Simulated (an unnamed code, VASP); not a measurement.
One calculation of Co2Sn, two programs

The input INCAR:

```
  PREC = Accurate
  ENCUT = 600
  EDIFF = 1E-6
  ISMEAR = 0
  SIGMA = 0.1
  LREAL = False
  LASPH = True
  NELM = 200
  ALGO = Normal
  ISIF = 2
  LWAVE = False
  LCHARG = True
  ISPIN = 2
  MAGMOM = 3 3 3 3 0 0
  LORBIT = 11
  LMAXMIX = 4
  GGA = PE
  LELF = True
  LVHAR = True
  NBANDS = 45
  GGA_COMPAT = False
```

KPOINTS

```
regular mesh
0
Gamma
  4 4 4
```

The input POSCAR:

```
Co2Sn
1.0
    4.2913976200      0.0000000000      0.0000000000
    0.0000000000      4.2913976200      0.0000000000
    0.0000000000      0.0000000000      5.1461028900
Co Sn
4 2
Direct
    0.0000000000      0.5000000000      0.0000000000
    0.5000000000      0.0000000000      0.5000000000
    0.0000000000      0.0000000000      0.0000000000
    0.0000000000      0.0000000000      0.5000000000
    0.5000000000      0.5000000000      0.0000000000
    0.5000000000      0.5000000000      0.5000000000
```

Input for the unnamed code:

```yaml
crystal:
  lattice:
    - [4.29139762, 0.0, 0.0]
    - [0.0, 4.29139762, 0.0]
    - [0.0, 0.0, 5.14610289]
  atoms:
    - { symbol: Co, position: [0.0, 0.5, 0.0], spin: 3.0 }
    - { symbol: Co, position: [0.5, 0.0, 0.5], spin: 3.0 }
    - { symbol: Co, position: [0.0, 0.0, 0.0], spin: 3.0 }
    - { symbol: Co, position: [0.0, 0.0, 0.5], spin: 3.0 }
    - { symbol: Sn, position: [0.5, 0.5, 0.0] }
    - { symbol: Sn, position: [0.5, 0.5, 0.5] }
basis:
  ecutwfc: 420
kpoints:
  mp_grid: { grid: [4, 4, 4] }
hamiltonian:
  xc: pbe
scf:
  occupations: { method: gaussian, width: 0.1 }
  lower_state_search: "off"
output:
  forces: true
  stress: true
  eigenvalues: true
  populations: true
magnetization:
  spin_polarized: true
```

Alike in both runs: task single point; functional PBE; k mesh 4 × 4 × 4; occupations gaussian, width 0.1 eV; collinear spin.

|  | VASP | unnamed code |
| --- | --- | --- |
| version | VASP 6.6.1 | unnamed code |
| potentials or method | VASP PAW PBE potentials, release 64 (Co, Sn_d) | scalar-relativistic, plane waves, PAW |
| plane-wave cutoff (eV) | 600 | 420 |
| valence electrons in the cell | 64 | 96 |

The unnamed code gave:

```
gap on the k mesh at the Fermi level (eV)                     : none
net moment per atom (μB)                                      : 0.97
size of the moment on the site where the two differ most (μB) : 1.81
```

Task: What did VASP give for the same quantities?

Result: gap on the k mesh at the Fermi level (eV): none; net moment per atom (μB): 0.96; size of the moment on the site where the two differ most (μB): 1.84.

Site moments also hang on the region over which each program counts them. A gap of «none» marks a metal or a gap that the smearing closes. VASP's potentials hold 64 valence electrons a cell and the unnamed code's 96, so a difference there can come from the potentials and not from the codes.

The k mesh is coarse, so the values compare programs but aren't converged.

Cost of the runs:

- unnamed code: 9.8 s of wall time on 4 threads of an Intel Xeon at 2.7 GHz, started by `dft run input.yaml --threads 4 --pin off --max-ram 8192MiB --backend cpu --events-out ev --progress --plain --runs-dir out`.

Each run was timed once on a host shared with other jobs, which can slow it. A time includes anything else that the run computed. The unnamed code was a development build.
